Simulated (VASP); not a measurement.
Write the native input for VASP 6.6.1 that does the following.

* Task: electric field gradients
* Functional: PBEsol
* Potentials or basis: VASP PAW PBE potentials, release 64 (Sb)
* Cutoff: 400 eV
* k mesh: 12 × 12 × 7
* Occupations: fermi-dirac, width 0.05 eV
* Spin: no spin polarisation
* Dipole correction: no
* Further INCAR settings: ALGO = Normal; EDIFF = 1e-08; NBANDS = 12

The structure of Sb lies in POSCAR:

```
Sb
1.0
    3.3690001795      0.0000000000      0.0000000000
   -1.6845000898      2.9176397408      0.0000000000
    0.0000000000      0.0000000000      5.3833000000
Sb
2
Direct
    0.3333333333      0.6666666667      0.2500000000
    0.6666666667      0.3333333333      0.7500000000
```

This isn't the form of Sb at room conditions, which is rhombohedral.

This cell differs from its parent crystal: zz strain of +1 %.

One way to write it, as run:

INCAR

```
PREC     = Accurate       # precision mode
ENCUT    = 400            # plane-wave cutoff, eV
EDIFF    = 1E-8           # SCF threshold, eV
ISMEAR   = -1             # smearing method
SIGMA    = 0.05           # smearing width, eV
LREAL    = False          # projectors in reciprocal space
LASPH    = True           # aspherical terms in the spheres
NELM     = 120            # most SCF steps
ALGO     = Normal         # electronic algorithm
ISIF     = 2              # what is computed and relaxed
LWAVE    = False          # write WAVECAR
LCHARG   = False          # write CHGCAR
GGA      = PS             # functional
LEFG     = True         
NBANDS   = 12             # bands
GGA_COMPAT= False
```

KPOINTS

```
Automatic mesh
0
Gamma
  12 12 7
```

Potentials or basis: VASP PAW PBE potentials, release 64 (Sb).

Launch:

```sh
$ cat potpaw_PBE.64/Sb/POTCAR > POTCAR
$ mpirun -np 1 vasp_std > vasp.out
```

It gave:

```yaml
Pressure: -0.8 GPa
Band_gap_on_the_k_mesh: zero (bands 5 and 6 overlap by 7.00 eV)
Largest_electric_field_gradient_by_atom: Sb +21.6 V/Å²
```

Caveat: the cell differs from its parent crystal (zz strain of +1 %); without QUAD_EFG the Cq values of the log hold for a quadrupole moment of 1 mb, not for the nuclei; the PAW data sets were made with another functional, which shifts forces and pressure a little; spin-orbit coupling is left out, which moves the levels of the heavy elements.

Wall time 23 s on 1 thread of Intel Xeon 8481C, on a shared host, peak memory 0.17 GiB.
